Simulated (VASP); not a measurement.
Runs of VASP 6.6.1 on LaAs. The structure is that of space group Pm-3m (No. 221), or close to it. The cells are those of the table. 

```tsv
level	cell	k mesh	cutoff (eV)	gap on the mesh (eV)	pressure (GPa)
r2SCAN	a = 3.740 Å, 2 atoms	10 × 10 × 10	550	none	0.1
r2SCAN	a = 3.792 Å, 2 atoms	10 × 10 × 10	550	none	(a)
PBE	a = 3.745 Å, 2 atoms	6 × 6 × 6	500	none	(b)
r2SCAN	a = 3.693 Å, 2 atoms	10 × 10 × 10	550	none	3.0
PBE	a = 3.695 Å, 2 atoms	6 × 6 × 6	500	none	2.8
```

Alike in all rows: task single point; potentials or basis VASP PAW PBE potentials, release 64 (La, As); no spin polarisation; smearing gaussian 0.05 eV.

Fill in the values left out.

(a) -2.7; (b) -0.1.

Caveats: spin-orbit coupling is left out, which moves the levels of the heavy elements; the PAW data sets were made with another functional, which shifts forces and pressure a little (at least some runs); semilocal functionals underestimate gaps, and a narrow one can read as zero (at least some runs); the cell stands under pressure (at least some runs).

A k mesh can miss the band edges, and the runs leave out spin-orbit coupling on As, La.

A gap of «none» marks levels without a gap at the run's occupations.

Wall-clock times with 2 atoms in the input: PBE single point (2 runs), 15 to 17 s each; r2SCAN single point (3 runs), 2.9 to 5.3 min each. They ran on one MPI rank of Intel Xeon (Emerald Rapids) or Intel Xeon 8481C. Launch command: `mpirun -np 1 vasp_std > vasp.out`. Each time covers all that its run computed. The hosts were shared with other jobs, which can slow a run.
